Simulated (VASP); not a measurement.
A run of VASP 6.6.1 is set up as follows.

INCAR

```
SYSTEM = W
PREC = Accurate ; ENCUT = 500
EDIFF = 1E-7 ; ISMEAR = -1
SIGMA = 0.15 ; LREAL = .FALSE.
LASPH = .TRUE. ; NELM = 120
ALGO = Normal ; ISIF = 3
LWAVE = .FALSE. ; LCHARG = .FALSE.
GGA = PS ; IBRION = 2
NSW = 80 ; EDIFFG = -0.001
GGA_COMPAT = .FALSE. ; NELMIN = 4
```

File KPOINTS:

```
regular mesh
0
G
  18 18 18
  0 0 0
```

The input POSCAR:

```
W
1.0
   -1.5771737537      1.5771737537      1.5771737537
    1.5771737537     -1.5771737537      1.5771737537
    1.5771737537      1.5771737537     -1.5771737537
W
1
Direct
    0.0000000000      0.0000000000      0.0000000000
```

Potentials or basis: VASP PAW PBE potentials, release 64 (W_sv).

The run is started by

```console
$ cat potpaw_PBE.64/W_sv/POTCAR > POTCAR
$ mpirun -np 1 vasp_std > vasp.out
```

(1) What does it give for the space group after relaxing (to 0.1 Å)?

(2) Predict the relaxed volume.

(3) What does it give for the band gap on the k mesh?

(4) Predict the relaxed cell.

## Answers

(1) Im-3m (No. 229).

(2) 15.73 Å³/atom.

(3) zero (bands 7 and 8 overlap by 6.48 eV).

(4) a = 2.734 Å, b = 2.734 Å, c = 2.734 Å, α = 109.47°, β = 109.47°, γ = 109.47°.

Caveat: the PAW data sets were made with another functional, which shifts forces and pressure a little; spin-orbit coupling is left out, which moves the levels of the heavy elements.

Time and hardware: the PBEsol cell relaxation behind this took 60 s of wall time on one MPI rank of Intel Xeon 8481C. The host was shared with other jobs, which can slow a run.
